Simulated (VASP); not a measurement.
# Ga4SnS3 (I4/mmm) in VASP: single point with PBE

Aim: the single point of Ga4SnS3 with PBE.

Program: VASP 6.6.1. These are calculated values, not measurements. Logs are shortened: lines on timing, memory, paths and dates and some standing lists are left out, and cuts for length are marked.

## Step 1: The cell of the first run

The structure is tetragonal, space group I4/mmm (No. 139). The conventional cell has a = 5.561 Å, b = 5.561 Å, c = 10.462 Å, α = 90.00°, β = 90.00°, γ = 90.00°. Within 3.5 Å of Ga (site symmetry mmm) lie 4 S at 2.62 to 2.78 Å and 2 Sn at 2.78 Å. Ga (site symmetry 4mm) has 5 S at 2.47 to 2.78 Å and 1 Sn at 2.76 Å within 3.3 Å. Sn (site symmetry 4/mmm) has 6 Ga at 2.76 to 2.78 Å within 3.6 Å. Within 3.3 Å of S (site symmetry 4/mmm) lie 6 Ga at 2.47 to 2.78 Å. Within 3.5 Å of S (site symmetry -4m2) lie 6 Ga at 2.62 to 2.78 Å.

The cell was generated, and may not be a known phase.

## Step 2: Single point, PBE

INCAR reads:

```
SYSTEM = Ga4SnS3
  PREC = Accurate
  ENCUT = 500
  EDIFF = 1E-6
  ISMEAR = 0
  SIGMA = 0.15
  LREAL = .False.
  LASPH = .True.
  NELM = 120
  ALGO = Normal
  ISIF = 2
  LWAVE = .False.
  LCHARG = .True.
  GGA = PE
  LELF = .True.
  LVHAR = .True.
  NBANDS = 52
  GGA_COMPAT = .False.
```

KPOINTS reads:

```
Automatic mesh
0
Gamma
  3 3 3
  0 0 0
```

POSCAR reads:

```
Ga4SnS3
1.0
   -2.7803030909      2.7803030909      5.2309141483
    2.7803030909     -2.7803030909      5.2309141483
    2.7803030909      2.7803030909     -5.2309141483
Ga Sn S
4 1 3
Direct
    0.0000000000      0.5000000000      0.5000000000
    0.7363292017      0.7363292017      0.0000000000
    0.5000000000      0.0000000000      0.5000000000
    0.2636707983      0.2636707983      0.0000000000
    0.0000000000      0.0000000000      0.0000000000
    0.5000000000      0.5000000000      0.0000000000
    0.2500000000      0.7500000000      0.5000000000
    0.7500000000      0.2500000000      0.5000000000
```

Potentials or basis: VASP PAW PBE potentials, release 64 (Ga_d, Sn_d, S).

Run with:

```bash
> cat potpaw_PBE.64/Ga_d/POTCAR potpaw_PBE.64/Sn_d/POTCAR potpaw_PBE.64/S/POTCAR > POTCAR
> mpirun -np 1 vasp_std > vasp.out
```

OUTCAR:

```text
SYSTEM = Ga4SnS3
   PREC = Accurate
   ENCUT = 500
   EDIFF = 1E-6
   ISMEAR = 0
   LREAL = .False.
   LASPH = .True.
   NELM = 120
   ISIF = 2
   GGA = PE

 ion  position               nearest neighbor table
   1  0.000  0.500  0.500-   7 2.62   8 2.62   5 2.78   6 2.78   5 2.78   6 2.78
   2  0.736  0.736  0.000-   6 2.47   5 2.76   7 2.78   8 2.78   7 2.78   8 2.78
   3  0.500  0.000  0.500-   7 2.62   8 2.62   5 2.78   6 2.78   6 2.78   5 2.78
   4  0.264  0.264  0.000-   6 2.47   5 2.76   7 2.78   8 2.78   7 2.78   8 2.78
   5  0.000  0.000  0.000-   2 2.76   4 2.76   3 2.78   1 2.78   1 2.78   3 2.78
   6  0.500  0.500  0.000-   2 2.47   4 2.47   3 2.78   1 2.78   3 2.78   1 2.78
   7  0.250  0.750  0.500-   1 2.62   3 2.62   2 2.78   4 2.78   4 2.78   2 2.78
   8  0.750  0.250  0.500-   1 2.62   3 2.62   2 2.78   4 2.78   4 2.78   2 2.78

  LATTYP: Found a body centered tetragonal cell.
 ALAT       =     5.5606061818
 C/A-ratio  =     1.8814186717

  Lattice vectors:

 A1 = (  -2.7803030909,   2.7803030909,   5.2309141483)
 A2 = (   2.7803030909,  -2.7803030909,   5.2309141483)
 A3 = (   2.7803030909,   2.7803030909,  -5.2309141483)

Analysis of symmetry for initial positions (statically):
=====================================================================
 Subroutine PRICEL returns:
 Original cell was already a primitive cell.

 Routine SETGRP: Setting up the symmetry group for a
 body centered tetragonal supercell.

 Subroutine GETGRP returns: Found 16 space group operations
 (whereof 16 operations were pure point group operations)
 out of a pool of 16 trial point group operations.

The static configuration has the point symmetry D_4h.

Analysis of symmetry for dynamics (positions and initial velocities):
=====================================================================
 Subroutine PRICEL returns:
 Original cell was already a primitive cell.

 Routine SETGRP: Setting up the symmetry group for a
 body centered tetragonal supercell.

 Subroutine GETGRP returns: Found 16 space group operations
 (whereof 16 operations were pure point group operations)
 out of a pool of 16 trial point group operations.

The dynamic configuration has the point symmetry D_4h.

 Subroutine INISYM returns: Found 16 space group operations
 (whereof 16 operations are pure point group operations),
 and found     1 'primitive' translations

----------------------------------------------------------------------------------------
[... 91 lines left out ...]
   NFREE  =      0    steps in history (QN), initial steepest desc. (CG)
   ISIF   =      2    stress and relaxation
   ISYM   =      2    0-nonsym 1-usesym 2-fastsym
   POTIM  = 0.5000    time-step for ionic-motion
   TEBEG  =    0.0;   TEEND  =   0.0 temperature during run
   PSTRESS=    0.0 pullay stress
   NELECT =      84.0000    total number of electrons
   NUPDOWN=      -1.0000    fix difference up-down
   EMIN   =  10.00;   EMAX   =-10.00  energy-range for DOS
   EFERMI =   0.00;   METHOD = LEGACY
   ISMEAR =     0;   SIGMA  =   0.15  broadening in eV -4-tet -1-fermi 0-gaus
   EFERMI_NEDOS =   21; number of points for ismear=-14 and -15
   IALGO  =     38    algorithm
   IMIX   =      4    mixing-type and parameters
     AMIX     =   0.40;   BMIX     =  1.00
     AMIX_MAG =   1.60;   BMIX_MAG =  1.00
  volume/ion in A,a.u.               =      20.22       136.44
  Fermi-wavevector in a.u.,A,eV,Ry     =   1.315913  2.486716 23.560230  1.731628
  Thomas-Fermi vector in A             =   2.446062
   LORBIT       =      0    0 simple, 1 ext, 2 COOP (PROOUT), +10 PAW based schemes
   GGA     = PE    functional components
   LHFCALC =     F    Hartree Fock is set to
   AEXX    =    0.0000 exact exchange contribution
   IVDW    =     0    specifies the selected vdW correction
   LEPSILON=     F    determine dielectric tensor
   LRPA    =     F    only Hartree local field effects (RPA)
 non-spin polarized calculation
 Gauss-broadening in eV      SIGMA  =   0.15
  energy-cutoff  :      500.00
  volume of cell :      161.74
 maximum number of plane-waves:      4118
   NGX = 23   NGY = 23   NGZ = 23

 number of electron      84.0000022 magnetization

 Free energy of the ion-electron system (eV)
  ---------------------------------------------------
  ext. energy  EPLUGINS =         0.00000000
  ---------------------------------------------------
  free energy    TOTEN  =       -29.81284265 eV

  energy without entropy =      -29.76263567  energy(sigma->0) =      -29.78773916

 E-fermi :   5.6006     XC(G=0): -10.3914

 val. band max:        5.5860158154   @ k =   0.3333   0.0000  -0.0000
 cond. band min:       5.6286530863   @ k =  -0.3333   0.3333   0.0000
 fundamental gap:      0.0426372708
 Fermi energy:         5.6006366158

 k-point     1 :       0.0000    0.0000    0.0000
  band No.  band energies     occupation
      1     -15.5124      2.00000
      2     -15.5120      2.00000
      3     -15.4556      2.00000
      4     -15.4556      2.00000
      5     -15.4529      2.00000
      6      -9.3987      2.00000
[... 319 lines left out ...]
     51      11.5865      0.00000
     52      11.5865      0.00000

------------------------ aborting loop because EDIFF is reached ----------------------------------------

  FORCE on cell =-STRESS in cart. coord.  units (eV):
  Direction    XX          YY          ZZ          XY          YZ          ZX
  --------------------------------------------------------------------------------------
  -------------------------------------------------------------------------------------
  Total       -0.0364641     -0.0364641      0.4501753      0.0000000      0.0000000      0.0000000
  in kB       -0.3612056     -0.3612056      4.4593381      0.0000000      0.0000000      0.0000000
  external PRESSURE =       1.2456423 kB  Pullay stress =       0.0000000 kB

 VOLUME and BASIS-vectors are now :
 -----------------------------------------------------------------------------
  energy-cutoff  :      500.00
  volume of cell :      161.74
      direct lattice vectors                 reciprocal lattice vectors
    -2.780303091  2.780303091  5.230914148     0.000000000  0.179836508  0.095585587
     2.780303091 -2.780303091  5.230914148     0.179836508  0.000000000  0.095585587
     2.780303091  2.780303091 -5.230914148     0.179836508  0.179836508  0.000000000

 POSITION                                       TOTAL-FORCE (eV/Angst)
 -----------------------------------------------------------------------------------
      2.78030      0.00000      0.00000         0.000000      0.000000     -0.000000
      0.00000      0.00000      7.70335        -0.000000     -0.000000     -0.009157
      0.00000      2.78030      0.00000         0.000000      0.000000     -0.000000
      0.00000      0.00000      2.75848        -0.000000     -0.000000      0.009157
      0.00000      0.00000      0.00000         0.000000      0.000000     -0.000000
      0.00000      0.00000      5.23091         0.000000      0.000000     -0.000000
      2.78030      0.00000      2.61546         0.000000      0.000000     -0.000000
      0.00000      2.78030      2.61546         0.000000      0.000000     -0.000000
 -----------------------------------------------------------------------------------
    total drift:                               -0.000000      0.000000     -0.000000

  FREE ENERGIE OF THE ION-ELECTRON SYSTEM (eV)
  ---------------------------------------------------
  free  energy   TOTEN  =       -29.8128426533 eV

  energy  without entropy=      -29.7626356730  energy(sigma->0) =      -29.78773916
```

stdout:

```text
POSCAR found type information on POSCAR GaSnS
 POSCAR found :  3 types and       8 ions
 scaLAPACK will be used
 LDA part: xc-table for (Slater+PW92), standard interpolation
 POSCAR, INCAR and KPOINTS ok, starting setup
 FFT: planning ... GRIDC
 FFT: planning ... GRID_SOFT
 FFT: planning ... GRID
 WAVECAR not read
 entering main loop
```

It took 1.7 min on 1 thread of Intel Xeon (Emerald Rapids), shared host; peak memory 0.34 GiB.

Results:

- Free energy: -29.8128 eV
- Pressure: 0.1 GPa
- Largest force: 0.009 eV/Å
- Band gap on the k mesh: zero (bands 42 and 43 overlap by 1.04 eV)

Forces in eV/Å, atoms in the order of the input:
```
Ga   0.000  0.000  0.000
Ga   0.000  0.000 -0.009
Ga   0.000  0.000  0.000
Ga   0.000  0.000  0.009
Sn   0.000  0.000  0.000
S    0.000  0.000  0.000
S    0.000  0.000  0.000
S    0.000  0.000  0.000
```

Levels at points of the mesh, in eV from the Fermi level:
```csv
k point,band 40,band 41,band 42,band 43,band 44,band 45
"(0.00, 0.00, 0.00)",-1.75,-0.52,-0.52,-0.52,0.77,3.23
```

Caveat: the k points lie up to 0.43 Å⁻¹ apart, too coarse for converged energies and pressures of a metal; spin-orbit coupling is left out, which moves the levels of the heavy elements.

The gap in the log of VASP goes by the Fermi energy; the results here count the filled bands.